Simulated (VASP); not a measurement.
# In5O8 (a cell with a defect) in VASP: single point with PBE

Aim: the single point of In5O8 (a cell with a defect) with PBE.

Program: VASP 6.6.1. These are calculated values, not measurements. Logs are shortened: lines on timing, memory, paths and dates and some standing lists are left out, and cuts for length are marked.

**1. The cell of the first run**

The cell holds a defect, 39 atoms: a = 8.911 Å, b = 8.911 Å, c = 8.911 Å, α = 109.47°, β = 109.47°, γ = 109.47°.

**2. Single point, PBE, collinear spin**

Input file INCAR:

```
PREC = Accurate ; ENCUT = 520
EDIFF = 1E-6 ; ISMEAR = -1
SIGMA = 0.01 ; LREAL = Auto
LASPH = True ; NELM = 200
ALGO = Normal ; ISIF = 2
LWAVE = False ; LCHARG = False
ISPIN = 2 ; MAGMOM = 0 0 0 0.01 0 0 0 0 0 0 0 -0.01 0 0.01 0 0.32 -0.4 -0.07 0.04 0.28 0.02 -0.21 0.03 -0.07 0.09 0.08 -0.02 -0.01 0.05 0.06 -0.03 0.02 -0.01 0.07 0.07 0.04 0.05 0.42 0.23
LORBIT = 11 ; NUPDOWN = 1.0
GGA = PE ; NBANDS = 198
GGA_COMPAT = False
```

Input file KPOINTS:

```
Automatic mesh
0
Gamma
  1 1 1
```

Input file POSCAR:

```
In5O8
1.0
   -5.1445951700      5.1445951700      5.1445951700
    5.1445951700     -5.1445951700      5.1445951700
    5.1445951700      5.1445951700     -5.1445951700
In O
15 24
Direct
    0.2823065368      0.5321390785      0.7465856385
    0.7128306001      0.4651448899      0.2461290944
   -0.0000250811      0.5006331516     -0.0007221602
   -0.0014669496      0.0004258886      0.5003977220
    0.7445663197      0.2839161997      0.5316419427
    0.2487878009      0.7140491798      0.4665049910
    0.7843781878      0.0374600283      0.7523636884
    0.2165171703      0.9656323806      0.2500381030
    0.5325262348      0.7459077461      0.2865010795
    0.7525734222      0.7855936137      0.0381695285
    0.4996160356     -0.0014187801      0.0006068842
    0.2495660249      0.2170640619      0.9665539290
    0.4638941662      0.2462301270      0.7119566740
    0.9654988763      0.2490736661      0.2160707128
    0.0372333776      0.7534679420      0.7861921515
    0.5317577079      0.7953268602      0.5442219367
    0.7943878389      0.5439920563      0.5312421154
    0.5044790331      0.2290095122      0.9581328905
    0.7773559193      0.7329888064      0.2691621557
    0.2093987997      0.4591858896      0.4657725603
    0.2718674068      0.0090204786      0.0454601532
    0.4603812191      0.4651123047      0.2112981018
    0.9559204481      0.7293779624      0.9918328219
    0.7312148392      0.2248530781      0.2687158437
    0.9598420961      0.5049828941      0.2305241933
    0.2279477463      0.9579480136      0.5048364361
    0.0443582091      0.2721006487      0.0079375950
    0.0361810627      0.4930383939      0.7646432529
    0.7293350398      0.9918834631      0.9577940053
    0.2680241770      0.7308461680      0.2236162074
    0.9915533495      0.9571129131      0.7296036704
    0.7326820250      0.2699924781      0.7783902051
    0.2687864517      0.7771304076      0.7336537032
    0.2240626018      0.2691464410      0.7322068331
    0.4922302882      0.7638812665      0.0384019851
    0.0085286110      0.0452684896      0.2727136323
    0.7658486531      0.0391091641      0.4933592319
    0.5410759657      0.5320463014      0.7935027781
    0.4655575499      0.2095157332      0.4604425603
```

Potentials or basis: VASP PAW PBE potentials, release 64 (In_d, O).

Command:

```bash
cat potpaw_PBE.64/In_d/POTCAR potpaw_PBE.64/O/POTCAR > POTCAR
mpirun -np 1 vasp_gam > vasp.out
```

OUTCAR:

```text
PREC = Accurate
   ENCUT = 520
   EDIFF = 1E-6
   ISMEAR = -1
   LREAL = Auto
   LASPH = True
   NELM = 200
   ISIF = 2
   ISPIN = 2
   LORBIT = 11
   NUPDOWN = 1.0
   GGA = PE

 ion  position               nearest neighbor table
   1  0.282  0.532  0.747-  20 2.16  28 2.17  34 2.17  38 2.20  35 2.26  33 2.26   6 3.39  11 3.40
                            15 3.42  13 3.43  10 3.45   4 3.88  14 3.88   3 3.90  12 3.91   5 3.94
   2  0.713  0.465  0.246-  22 2.17  25 2.17  17 2.17  19 2.18  18 2.25  24 2.27   9 3.38  12 3.39
                            11 3.40   5 3.42  14 3.43  10 3.87   3 3.89   4 3.90  13 3.91   6 3.92
   3  1.000  0.501  0.999-  32 2.16  30 2.17  25 2.20  28 2.20  23 2.22  27 2.22   7 3.38   8 3.39
                            15 3.40   6 3.41   5 3.41  14 3.42  10 3.88  12 3.89   9 3.89   2 3.89
   4  0.999  0.000  0.500-  19 2.17  34 2.18  26 2.19  37 2.20  31 2.22  36 2.22  10 3.37  13 3.40
                            12 3.40   7 3.40   9 3.40   8 3.42   1 3.88  14 3.89  15 3.89   2 3.90
   5  0.745  0.284  0.532-  39 2.14  24 2.17  37 2.18  17 2.21  28 2.27  32 2.28  13 3.38   3 3.41
                             2 3.42   7 3.43  15 3.45   8 3.87  11 3.87   4 3.92  14 3.92   1 3.94
   6  0.249  0.714  0.467-  16 2.16  26 2.17  20 2.18  33 2.18  25 2.26  30 2.28   1 3.39   9 3.40
                             3 3.41  14 3.41   8 3.43  15 3.89  11 3.89  13 3.90   4 3.91   2 3.92
   7  0.784  0.037  0.752-  16 2.12  29 2.17  32 2.22  31 2.24  27 2.24  37 2.26   3 3.38  14 3.40
                             4 3.40  12 3.41   9 3.43   5 3.43  13 3.88  11 3.89   6 3.92  15 3.93
   8  0.217  0.966  0.250-  39 2.11  21 2.16  36 2.24  30 2.24  23 2.25  26 2.26  13 3.39   3 3.39
                            10 3.40  15 3.40   4 3.42   6 3.43   5 3.87  11 3.88  14 3.91  12 3.91
   9  0.533  0.746  0.287-  22 2.16  30 2.18  35 2.19  16 2.19  37 2.27  19 2.28   2 3.38   6 3.40
[... 23 lines left out ...]
  26  0.228  0.958  0.505-   6 2.17   4 2.19  13 2.25   8 2.26
  27  0.044  0.272  0.008-  12 2.16   3 2.22  14 2.24   7 2.24
  28  0.036  0.493  0.765-   1 2.17   3 2.20  15 2.26   5 2.27
  29  0.729  0.992  0.958-   7 2.17  11 2.22  10 2.23  14 2.24
  30  0.268  0.731  0.224-   3 2.17   9 2.18   8 2.24   6 2.28
  31  0.992  0.957  0.730-  15 2.16   4 2.22   7 2.24  12 2.25
  32  0.733  0.270  0.778-   3 2.16  13 2.18   7 2.22   5 2.28
  33  0.269  0.777  0.734-  11 2.16   6 2.18  15 2.22   1 2.26
  34  0.224  0.269  0.732-   1 2.17   4 2.18  12 2.24  13 2.27
  35  0.492  0.764  0.038-   9 2.19  11 2.21  10 2.26   1 2.26
  36  0.009  0.045  0.273-  14 2.16   4 2.22  10 2.24   8 2.24
  37  0.766  0.039  0.493-   5 2.18   4 2.20   7 2.26   9 2.27
  38  0.541  0.532  0.794-  10 2.13  13 2.18   1 2.20
  39  0.466  0.210  0.460-   8 2.11   5 2.14  13 2.16

  LATTYP: Found a body centered cubic cell.
 ALAT       =    10.2891903400

  Lattice vectors:

 A1 = (  -5.1445951700,   5.1445951700,   5.1445951700)
 A2 = (   5.1445951700,  -5.1445951700,   5.1445951700)
 A3 = (   5.1445951700,   5.1445951700,  -5.1445951700)

Analysis of symmetry for initial positions (statically):
=====================================================================
 Subroutine PRICEL returns:
 Original cell was already a primitive cell.

 Routine SETGRP: Setting up the symmetry group for a
 body centered cubic supercell.

 Subroutine GETGRP returns: Found  1 space group operations
 (whereof  1 operations were pure point group operations)
 out of a pool of 48 trial point group operations.

The static configuration has the point symmetry C_1 .

Analysis of symmetry for dynamics (positions and initial velocities):
=====================================================================
 Subroutine PRICEL returns:
 Original cell was already a primitive cell.

 Routine SETGRP: Setting up the symmetry group for a
 body centered cubic supercell.

 Subroutine GETGRP returns: Found  1 space group operations
 (whereof  1 operations were pure point group operations)
 out of a pool of 48 trial point group operations.

The dynamic configuration has the point symmetry C_1 .

Analysis of structural, dynamic, and magnetic symmetry:
=====================================================================
 Subroutine PRICEL returns:
 Original cell was already a primitive cell.

 Routine SETGRP: Setting up the symmetry group for a
 body centered cubic supercell.

 Subroutine GETGRP returns: Found  1 space group operations
 (whereof  1 operations were pure point group operations)
 out of a pool of 48 trial point group operations.

The overall configuration has the point symmetry C_1 .

 Subroutine INISYM returns: Found  1 space group operations
 (whereof  1 operations are pure point group operations),
 and found     1 'primitive' translations

----------------------------------------------------------------------------------------

                                     Primitive cell

  volume of cell :     544.6451

  direct lattice vectors                    reciprocal lattice vectors
    -5.144595170  5.144595170  5.144595170     0.000000000  0.097189377  0.097189377
     5.144595170 -5.144595170  5.144595170     0.097189377  0.000000000  0.097189377
[... 138 lines left out ...]
   NSW    =      0    number of steps for IOM
   IBRION =     -1    ionic relax: 0-MD 1-quasi-New 2-CG
   NFREE  =      0    steps in history (QN), initial steepest desc. (CG)
   ISIF   =      2    stress and relaxation
   ISYM   =      2    0-nonsym 1-usesym 2-fastsym
   POTIM  = 0.5000    time-step for ionic-motion
   TEBEG  =    0.0;   TEEND  =   0.0 temperature during run
   PSTRESS=    0.0 pullay stress
   NELECT =     339.0000    total number of electrons
   NUPDOWN=       1.0000    fix difference up-down
   EMIN   =  10.00;   EMAX   =-10.00  energy-range for DOS
   EFERMI =   0.00;   METHOD = LEGACY
   ISMEAR =    -1;   SIGMA  =   0.01  broadening in eV -4-tet -1-fermi 0-gaus
   EFERMI_NEDOS =   21; number of points for ismear=-14 and -15
   IALGO  =     38    algorithm
   IMIX   =      4    mixing-type and parameters
     AMIX     =   0.40;   BMIX     =  1.00
     AMIX_MAG =   1.60;   BMIX_MAG =  1.00
  volume/ion in A,a.u.               =      13.97        94.24
  Fermi-wavevector in a.u.,A,eV,Ry     =   1.397774  2.641409 26.582672  1.953771
  Thomas-Fermi vector in A             =   2.520997
   LORBIT       =     11    0 simple, 1 ext, 2 COOP (PROOUT), +10 PAW based schemes
   GGA     = PE    functional components
   LHFCALC =     F    Hartree Fock is set to
   AEXX    =    0.0000 exact exchange contribution
   IVDW    =     0    specifies the selected vdW correction
   LEPSILON=     F    determine dielectric tensor
   LRPA    =     F    only Hartree local field effects (RPA)
 spin polarized calculation
  energy-cutoff  :      520.00
  volume of cell :      544.65
 maximum number of plane-waves:      7314
 NGX is ok and might be reduce to    70
   NGX = 33   NGY = 33   NGZ = 33

 number of electron     338.9999988 magnetization       0.9999998

 Free energy of the ion-electron system (eV)
  ---------------------------------------------------
  ext. energy  EPLUGINS =         0.00000000
  ---------------------------------------------------
  free energy    TOTEN  =      -211.21280757 eV

  energy without entropy =     -211.21181194  energy(sigma->0) =     -211.21230975

 E-fermi :   4.4575     XC(G=0): -10.4831

 val. band max:        4.4076410421   @ k =   0.0000   0.0000   0.0000
 cond. band min:       4.4984002571   @ k =   0.0000   0.0000   0.0000
 fundamental gap:      0.0907592149
 Fermi energy:         4.4300677342

 spin component 1

 k-point     1 :       0.0000    0.0000    0.0000
  band No.  band energies     occupation
      1     -13.2317      1.00000
      2     -12.7545      1.00000
      3     -12.6938      1.00000
      4     -12.6466      1.00000
      5     -12.6386      1.00000
      6     -12.6136      1.00000
[... 173 lines left out ...]
    180       9.8192      0.00000
    181       9.8214      0.00000
 Fermi energy:         4.4574605249

 spin component 2

 k-point     1 :       0.0000    0.0000    0.0000
  band No.  band energies     occupation
      1     -13.1937      1.00000
      2     -12.7145      1.00000
      3     -12.6478      1.00000
      4     -12.6342      1.00000
      5     -12.6115      1.00000
      6     -12.5819      1.00000
[... 173 lines left out ...]
    180       9.8464      0.00000
    181       9.8503      0.00000
 [bands above 181 left out]

------------------------ aborting loop because EDIFF is reached ----------------------------------------

  FORCE on cell =-STRESS in cart. coord.  units (eV):
  Direction    XX          YY          ZZ          XY          YZ          ZX
  --------------------------------------------------------------------------------------
  -------------------------------------------------------------------------------------
  Total        3.5006906      3.0865098      3.8178243      0.3115692      0.4476619      0.4844431
  in kB       10.2979483      9.0795564     11.2308574      0.9165400      1.3168826      1.4250817
  external PRESSURE =      10.2027874 kB  Pullay stress =       0.0000000 kB

 VOLUME and BASIS-vectors are now :
 -----------------------------------------------------------------------------
  energy-cutoff  :      520.00
  volume of cell :      544.65
      direct lattice vectors                 reciprocal lattice vectors
    -5.144595170  5.144595170  5.144595170     0.000000000  0.097189377  0.097189377
     5.144595170 -5.144595170  5.144595170     0.097189377  0.000000000  0.097189377
     5.144595170  5.144595170 -5.144595170     0.097189377  0.097189377  0.000000000

 POSITION                                       TOTAL-FORCE (eV/Angst)
 -----------------------------------------------------------------------------------
      5.12617      2.55559      0.34911         0.002318      0.003951      0.007829
     -0.00801      2.54048      4.79397        -0.027407     -0.003500      0.010594
      2.57197      7.70979      2.57914        -0.000615     -0.003762      0.002390
     -2.56051      7.70920      2.56490         0.000516      0.010091      0.000933
      0.36522      5.10494      2.55604        -0.002663      0.013005      0.015102
      4.79356      0.00640      2.55343         0.003987     -0.024625     -0.010905
[... 31 lines left out ...]
      4.03580      4.12870      1.43853        -0.016873     -0.002756      0.001837
      1.05156      3.68602      1.10419         0.007729     -0.017325      0.018875
 -----------------------------------------------------------------------------------
    total drift:                               -0.005894     -0.014104      0.004106

  FREE ENERGIE OF THE ION-ELECTRON SYSTEM (eV)
  ---------------------------------------------------
  free  energy   TOTEN  =      -211.2128075711 eV

  energy  without entropy=     -211.2118119370  energy(sigma->0) =     -211.21230975

 total charge

# of ion       s       p       d       tot
------------------------------------------
    1        0.624   0.622  10.040  11.286
    2        0.625   0.625  10.049  11.299
    3        0.633   0.632  10.046  11.311
    4        0.633   0.632  10.047  11.311
    5        0.624   0.621  10.038  11.283
    6        0.623   0.624  10.048  11.296
[... 31 lines left out ...]
   38        1.576   3.341   0.000   4.917
   39        1.569   3.384   0.000   4.954
--------------------------------------------------
tot         47.018  91.165 150.644 288.827

 magnetization (x)

# of ion       s       p       d       tot
------------------------------------------
    1       -0.006  -0.006   0.005  -0.007
    2        0.002   0.004   0.002   0.008
    3       -0.004  -0.003   0.008   0.002
    4       -0.004  -0.003   0.010   0.002
    5        0.003   0.002  -0.006  -0.001
    6       -0.005  -0.005  -0.001  -0.011
[... 31 lines left out ...]
   38        0.005   0.339   0.000   0.344
   39        0.003   0.191   0.000   0.194
--------------------------------------------------
tot         -0.024   0.822   0.031   0.829
```

Run time: 9.8 min. Hardware: 1 thread of AMD EPYC 9755, shared host; peak memory 0.94 GiB.

Results:

* Free energy: -211.2128 eV
* Pressure: 1.0 GPa
* Largest force: 0.030 eV/Å
* Net moment: 1.00 μB per cell
* Site moments: In -0.01, +0.01, +0.00, -0.00 (each value once); O +0.27, -0.33, -0.06, +0.03, +0.23, +0.01, -0.17, +0.02, -0.05, +0.07, +0.06, -0.01, +0.04, +0.05, -0.03, +0.34, +0.19 (each value once) μB
* Valence electrons inside the program's atomic spheres: In 11.29, 11.30, 11.31, 11.28 (each value once); O 4.94, 4.92, 4.98, 5.00, 4.99, 4.95, 4.97 (each value once)

Forces on the atoms (eV/Å):
```
In   0.002  0.004  0.008
In  -0.027 -0.004  0.011
In  -0.001 -0.004  0.002
In   0.001  0.010  0.001
In  -0.003  0.013  0.015
In   0.004 -0.025 -0.011
In   0.012  0.019  0.011
In   0.004 -0.005 -0.018
In  -0.002 -0.006  0.015
In   0.012 -0.006  0.009
In  -0.006  0.007  0.005
In  -0.020  0.000 -0.010
In   0.018  0.012 -0.021
In  -0.005 -0.012 -0.008
In   0.012  0.007  0.001
O   -0.006  0.014 -0.014
O    0.003 -0.010 -0.011
O    0.001 -0.006  0.003
O   -0.006  0.000 -0.006
O   -0.009  0.013  0.010
O    0.002 -0.002  0.005
O    0.024  0.008 -0.011
O   -0.011  0.001  0.006
O    0.010  0.015  0.004
O    0.009  0.001 -0.002
O   -0.005  0.008  0.004
O    0.004  0.001 -0.002
O   -0.011 -0.007 -0.005
O   -0.010 -0.005 -0.002
O    0.006  0.006  0.008
O    0.001 -0.003 -0.005
O   -0.003 -0.008 -0.007
O   -0.007 -0.017  0.001
O    0.011  0.001  0.002
O    0.007  0.002 -0.006
O   -0.003  0.006  0.005
O    0.001 -0.009 -0.005
O   -0.017 -0.003  0.002
O    0.008 -0.017  0.019
```

Caveat: the k points lie up to 0.86 Å⁻¹ apart, too coarse for converged energies, forces and pressures; spin-orbit coupling is left out, which moves the levels of the heavy elements; the total moment is fixed, so each spin has its own Fermi level and the state may be an excited one.
